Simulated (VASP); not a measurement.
# MoSe (I4/mmm) in VASP: single point with PBE+U

Aim: the single point of MoSe with PBE+U.

Program: VASP 6.6.1. These are calculated values, not measurements. Logs are shortened: lines on timing, memory, paths and dates and some standing lists are left out, and cuts for length are marked.

## Step 1: The cell of the first run

Symmetry: I4/mmm, No. 139, tetragonal system. Conventional cell: a = 3.794 Å, b = 3.794 Å, c = 5.337 Å, α = 90.00°, β = 90.00°, γ = 90.00°. Within 3.5 Å of Mo (site symmetry 4/mmm) lie 6 Se at 2.67 to 2.68 Å. Within 3.5 Å of Se (site symmetry 4/mmm) lie 6 Mo at 2.67 to 2.68 Å.

## Step 2: Single point, PBE+U, collinear spin

INCAR

```
PREC = Accurate
ENCUT = 520
EDIFF = 1E-6
ISMEAR = 0
SIGMA = 0.05
LREAL = F
LASPH = T
NELM = 150
ALGO = Normal
ISIF = 2
LWAVE = F
LCHARG = F
ISPIN = 2
MAGMOM = 3 -3 0 0
LORBIT = 11
LMAXMIX = 4
LDAU = T
LDAUTYPE = 2
LDAUL = 2 -1
LDAUU = 6 0
LDAUJ = 0 0
LDAUPRINT = 1
GGA = PE
NBANDS = 32
```

KPOINTS

```
Automatic mesh
0
Gamma
  12 12 6
```

POSCAR

```
MoSe
1.0
    0.0000000000      2.6825441072      2.6825441073
    5.3373433050      2.6825441072      2.6825441073
    5.3373433050      5.3650882146      0.0000000001
Mo Se
2 2
Direct
    0.5000000000      0.5000000000      0.0000000000
    0.5000000000      0.5000000000      0.5000000000
    0.0000000000      0.0000000000      0.0000000000
    0.0000000000      0.0000000000      0.5000000000
```

Potentials or basis: VASP PAW PBE potentials, release 64 (Mo_sv, Se).

On the command line:

```
$ cat potpaw_PBE.64/Mo_sv/POTCAR potpaw_PBE.64/Se/POTCAR > POTCAR
$ mpirun -np 1 vasp_std > vasp.out
```

OUTCAR:

```text
PREC = Accurate
   ENCUT = 520
   EDIFF = 1E-6
   ISMEAR = 0
   LREAL = F
   LASPH = T
   NELM = 150
   ISIF = 2
   ISPIN = 2
   LORBIT = 11
   GGA = PE

 ion  position               nearest neighbor table
   1  0.500  0.500  0.000-   3 2.67   3 2.67   4 2.68   4 2.68   4 2.68   4 2.68
   2  0.500  0.500  0.500-   4 2.67   4 2.67   3 2.68   3 2.68   3 2.68   3 2.68
   3  0.000  0.000  0.000-   1 2.67   1 2.67   2 2.68   2 2.68   2 2.68   2 2.68
   4  0.000  0.000  0.500-   2 2.67   2 2.67   1 2.68   1 2.68   1 2.68   1 2.68

  LATTYP: Found a simple tetragonal cell.
 ALAT       =     3.7936902581
 C/A-ratio  =     1.4069001267

  Lattice vectors:

 A1 = (   0.0000000000,  -2.6825441072,  -2.6825441073)
 A2 = (   0.0000000000,   2.6825441074,  -2.6825441072)
 A3 = (   5.3373433050,  -0.0000000000,   0.0000000000)

Analysis of symmetry for initial positions (statically):
=====================================================================
 Subroutine PRICEL returns following result:

  LATTYP: Found a body centered tetragonal cell.
 ALAT       =     3.7936902582
 C/A-ratio  =     1.4069001267
[... 12 lines left out ...]
 Subroutine GETGRP returns: Found 16 space group operations
 (whereof 16 operations were pure point group operations)
 out of a pool of 16 trial point group operations.

The static configuration has the point symmetry D_4h.

Analysis of symmetry for dynamics (positions and initial velocities):
=====================================================================
 Subroutine PRICEL returns following result:

  LATTYP: Found a body centered tetragonal cell.
 ALAT       =     3.7936902582
 C/A-ratio  =     1.4069001267
[... 12 lines left out ...]
 Subroutine GETGRP returns: Found 16 space group operations
 (whereof 16 operations were pure point group operations)
 out of a pool of 16 trial point group operations.

The dynamic configuration has the point symmetry D_4h.

Analysis of structural, dynamic, and magnetic symmetry:
=====================================================================
 Subroutine PRICEL returns following result:

[... 222 lines left out ...]
  o =  0.1152  v = -0.0000  0.0000 -0.5000 -0.0000  0.8660  0.0000  0.0000  0.0000  0.0000  0.0000      0.0000  0.0000  0.0000  0.0000  0.0000  0.0000  0.0000  0.0000  0.0000  0.0000
  o =  0.6106  v =  0.0000  0.0000  0.0000  0.0000  0.0000 -0.0000 -0.0000  0.8660 -0.0000  0.5000      0.0000  0.0000  0.0000  0.0000  0.0000  0.0000  0.0000  0.0000  0.0000  0.0000
  o =  0.6239  v =  0.0000  0.0000  0.0000  0.0000  0.0000  0.0000 -0.0000 -0.5000 -0.0000  0.8660      0.0000  0.0000  0.0000  0.0000  0.0000  0.0000  0.0000  0.0000  0.0000  0.0000
  o =  0.8435  v =  0.0000  0.0000  0.0000  0.0000  0.0000 -0.3827  0.0000 -0.0000 -0.9239 -0.0000      0.0000  0.0000  0.0000  0.0000  0.0000  0.0000  0.0000  0.0000  0.0000  0.0000
  o =  0.8435  v =  0.0000  0.0000  0.0000  0.0000  0.0000 -0.9239 -0.0000 -0.0000  0.3827  0.0000      0.0000  0.0000  0.0000  0.0000  0.0000  0.0000  0.0000  0.0000  0.0000  0.0000
  o =  0.8616  v =  0.0000  0.0000  0.0000  0.0000  0.0000 -0.0000 -1.0000 -0.0000 -0.0000 -0.0000      0.0000  0.0000  0.0000  0.0000  0.0000  0.0000  0.0000  0.0000  0.0000  0.0000

 number of electron      39.9999998 magnetization       0.0000000

 Free energy of the ion-electron system (eV)
  ---------------------------------------------------
  ext. energy  EPLUGINS =         0.00000000
  ---------------------------------------------------
  free energy    TOTEN  =       -18.45796744 eV

  energy without entropy =      -18.45744712  energy(sigma->0) =      -18.45770728

 E-fermi :   8.8425     XC(G=0): -11.1870

 val. band max:        8.8216917274   @ k =   0.4167  -0.2500   0.1667
 cond. band min:       8.8575276445   @ k =   0.4167  -0.0833   0.3333
 fundamental gap:      0.0358359171
 Fermi energy:         8.8424933789

 spin component 1

 k-point     1 :       0.0000    0.0000    0.0000
  band No.  band energies     occupation
      1     -53.1307      1.00000
      2     -50.9193      1.00000
      3     -27.4133      1.00000
      4     -27.3951      1.00000
      5     -27.3951      1.00000
      6     -24.9488      1.00000
[... 1673 lines left out ...]
     31      16.6887      0.00000
     32      16.8300      0.00000

 [... further k-points ...]

------------------------ aborting loop because EDIFF is reached ----------------------------------------

  FORCE on cell =-STRESS in cart. coord.  units (eV):
  Direction    XX          YY          ZZ          XY          YZ          ZX
  --------------------------------------------------------------------------------------
  -------------------------------------------------------------------------------------
  Total        9.2833567      9.0529932      9.0529932     -0.0000000     -0.0000000      0.0000000
  in kB      193.6273685    188.8225671    188.8225671     -0.0000000     -0.0000000      0.0000000
  external PRESSURE =     190.4241676 kB  Pullay stress =       0.0000000 kB

 VOLUME and BASIS-vectors are now :
 -----------------------------------------------------------------------------
  energy-cutoff  :      520.00
  volume of cell :       76.82
      direct lattice vectors                 reciprocal lattice vectors
     0.000000000  2.682544107  2.682544107    -0.187359130  0.186390225  0.186390225
     5.337343305  2.682544107  2.682544107     0.187359130 -0.186390225  0.186390225
     5.337343305  5.365088215  0.000000000     0.000000000  0.186390225 -0.186390225

 POSITION                                       TOTAL-FORCE (eV/Angst)
 -----------------------------------------------------------------------------------
      2.66867      2.68254      2.68254        -0.000000     -0.000000     -0.000000
      5.33734      5.36509      2.68254         0.000000      0.000000     -0.000000
      0.00000      0.00000      0.00000        -0.000000     -0.000000      0.000000
      2.66867      2.68254      0.00000        -0.000000     -0.000000      0.000000
 -----------------------------------------------------------------------------------
    total drift:                                0.000000      0.000000      0.000000

  FREE ENERGIE OF THE ION-ELECTRON SYSTEM (eV)
  ---------------------------------------------------
  free  energy   TOTEN  =       -18.4579674363 eV

  energy  without entropy=      -18.4574471188  energy(sigma->0) =      -18.45770728

 total charge

# of ion       s       p       d       tot
------------------------------------------
    1        2.224   6.090   4.043  12.357
    2        2.224   6.090   4.043  12.357
    3        1.446   2.483   0.066   3.995
    4        1.446   2.483   0.066   3.995
--------------------------------------------------
tot          7.339  17.145   8.220  32.704

 magnetization (x)

# of ion       s       p       d       tot
------------------------------------------
    1        0.053   0.029   3.452   3.533
    2       -0.053  -0.029  -3.452  -3.533
    3       -0.004   0.038  -0.015   0.020
    4        0.004  -0.038   0.015  -0.020
--------------------------------------------------
tot          0.000   0.000   0.000   0.000
```

OSZICAR:

```text
N       E                     dE             d eps       ncg     rms          rms(c)
DAV:   1     0.376560828516E+03    0.37656E+03   -0.22861E+04 13056   0.120E+03
DAV:   2    -0.245125429194E+01   -0.37901E+03   -0.36677E+03 14888   0.353E+02
DAV:   3    -0.148256344610E+02   -0.12374E+02   -0.12134E+02 15760   0.607E+01
DAV:   4    -0.149380412767E+02   -0.11241E+00   -0.11232E+00 13736   0.589E+00
DAV:   5    -0.149390309473E+02   -0.98967E-03   -0.98944E-03 15656   0.515E-01    0.173E+01
DAV:   6    -0.180075017228E+02   -0.30685E+01   -0.19170E+01 13432   0.167E+01    0.112E+01
DAV:   7    -0.183799661317E+02   -0.37246E+00   -0.75282E-01 14152   0.424E+00    0.613E+00
DAV:   8    -0.184365177631E+02   -0.56552E-01   -0.18901E-01 15592   0.268E+00    0.323E+00
DAV:   9    -0.184535038134E+02   -0.16986E-01   -0.67452E-02 15072   0.151E+00    0.114E+00
DAV:  10    -0.184566090044E+02   -0.31052E-02   -0.10801E-02 15280   0.585E-01    0.413E-01
DAV:  11    -0.184579109508E+02   -0.13019E-02   -0.45209E-03 15480   0.380E-01    0.788E-02
DAV:  12    -0.184579176408E+02   -0.66900E-05   -0.24937E-04 13880   0.964E-02    0.519E-02
DAV:  13    -0.184579546199E+02   -0.36979E-04   -0.74830E-05 14424   0.372E-02    0.240E-02
DAV:  14    -0.184579631863E+02   -0.85664E-05   -0.94098E-06 13584   0.160E-02    0.102E-02
DAV:  15    -0.184579664772E+02   -0.32908E-05   -0.72099E-06 13776   0.130E-02    0.625E-03
DAV:  16    -0.184579674363E+02   -0.95912E-06   -0.17298E-06  9544   0.724E-03
   1 F= -.18457967E+02 E0= -.18457707E+02  d E =-.520317E-03  mag=     0.0000
```

stdout:

```text
POSCAR found type information on POSCAR MoSe
 POSCAR found :  2 types and       4 ions
 scaLAPACK will be used
 LDA part: xc-table for (Slater+PW92), standard interpolation
 POSCAR, INCAR and KPOINTS ok, starting setup
 FFT: planning ... GRIDC
 FFT: planning ... GRID_SOFT
 FFT: planning ... GRID
 WAVECAR not read
 entering main loop
```

Wall time 16 min (1 thread of AMD EPYC (Zen 3), shared host); peak memory 0.53 GiB.

Results:

```yaml
Free_energy: -18.4580 eV
Pressure: 19.0 GPa
Band_gap_on_the_k_mesh: zero (filled and empty bands overlap)
Net_moment: 0.00 μB per cell
Site_moments: Mo +3.53, -3.53; Se +0.02, -0.02 μB
Valence_electrons_inside_the_program's_atomic_spheres: Mo 12.36; Se 4.00
```

Stress tensor (GPa, compression positive):
```
19.36  0.00  0.00
 0.00 18.88  0.00
 0.00  0.00 18.88
```

Eigenvalues of the final occupation matrices:
```tsv
site	spin	trace	eigenvalues
site 1 d	1	3.78	0.61 0.62 0.84 0.84 0.86
site 1 d	2	0.30	0.02 0.03 0.03 0.11 0.12
site 2 d	1	0.30	0.02 0.03 0.03 0.11 0.12
site 2 d	2	3.78	0.61 0.62 0.84 0.84 0.86
```

Caveat: the cell stands under pressure.

The gap in the log of VASP goes by the Fermi energy; the results here count the filled bands.